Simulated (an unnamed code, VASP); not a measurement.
Two plane-wave programs on ZnS

Contents of INCAR:

```
PREC = Accurate
ENCUT = 520
EDIFF = 1E-7
ISMEAR = 0
SIGMA = 0.05
LREAL = F
LASPH = T
NELM = 100
ALGO = Normal
ISIF = 2
LWAVE = F
LCHARG = T
GGA = PE
LELF = T
LVHAR = T
NBANDS = 46
```

Contents of KPOINTS:

```
Automatic mesh
0
Gamma
  12 12 2
```

File POSCAR:

```
ZnS
1.0
    3.8467234448      0.0000000000      0.0000000000
   -1.9233617224      3.3313602246      0.0000000000
    0.0000000000      0.0000000000     12.5902250307
Zn S
4 4
Direct
    0.0000000000      0.0000000000     -0.0098779903
    0.0000000000      0.0000000000      0.4901220097
    0.3333333333      0.6666666667      0.2400961767
    0.6666666667      0.3333333333      0.7400961767
    0.0000000000      0.0000000000      0.1872896977
    0.0000000000      0.0000000000      0.6872896977
    0.3333333333      0.6666666667      0.4376354415
    0.6666666667      0.3333333333      0.9376354415
```

Input for the unnamed code:

```yaml
crystal:
  lattice:
    - [3.8467234448, 0.0, 0.0]
    - [-1.9233617224, 3.3313602246, 0.0]
    - [0.0, 0.0, 12.5902250307]
  atoms:
    - { symbol: Zn, position: [0.0, 0.0, -0.0098779903] }
    - { symbol: Zn, position: [0.0, 0.0, 0.4901220097] }
    - { symbol: Zn, position: [0.3333333333, 0.6666666667, 0.2400961767] }
    - { symbol: Zn, position: [0.6666666667, 0.3333333333, 0.7400961767] }
    - { symbol: S, position: [0.0, 0.0, 0.1872896977] }
    - { symbol: S, position: [0.0, 0.0, 0.6872896977] }
    - { symbol: S, position: [0.3333333333, 0.6666666667, 0.4376354415] }
    - { symbol: S, position: [0.6666666667, 0.3333333333, 0.9376354415] }
basis:
  ecutwfc: 420
kpoints:
  mp_grid: { grid: [12, 12, 2] }
hamiltonian:
  xc: pbe
scf:
  occupations: { method: gaussian, width: 0.05 }
output:
  forces: true
  stress: true
  eigenvalues: true
```

Change from the starting cell: all Zn atoms moved -0.125 Å, as atom 1 along Cartesian [0 0 1].

Alike in both runs: task single point; functional PBE; k mesh 12 × 12 × 2; occupations gaussian, width 0.05 eV; no spin polarisation.

```csv
,VASP,unnamed code
version,VASP 6.6.1,unnamed code
potentials or method,"VASP PAW PBE potentials, release 64 (Zn, S)","scalar-relativistic, plane waves, PAW"
plane-wave cutoff (eV),520,420
valence electrons in the cell,72,72
```

|  | VASP | unnamed code | unnamed code less VASP |
| --- | --- | --- | --- |
| gap on the k mesh at the Fermi level (eV) | 2.03 | 2.02 | -0.006 |
| least direct gap on the mesh (eV) | 2.03 | 2.02 | -0.006 |
| pressure (GPa) | 0.6 | 0.5 | -0.16 |
| traceless stress, the component that is largest in VASP (GPa) | -2.16 | -2.11 | +0.043 |
| rms of the force components (eV/Å) | 0.288 | 0.285 | -0.0030 |

Atom by atom the forces differ by 0.003 eV/Å (rms over components).

How long it took:

|  | unnamed code | VASP |
| --- | --- | --- |
| wall time | 6.7 s | not given |
| run on | 2 threads | 1 core |
| processor | Intel Xeon 6975P-C (Granite Rapids) | Intel Xeon 6975P-C (Granite Rapids) |
| launch command | `dft run input.yaml --threads 2 --pin off --max-ram 5120MiB --backend cpu --events-out ev --progress --plain --runs-dir out` | `mpirun -np 1 vasp_std > vasp.out` |

Each run was timed once on a shared host, so it is rough. A run may also have computed things that aren't shown. The unnamed code was a development build. These times show the scale of the cost.
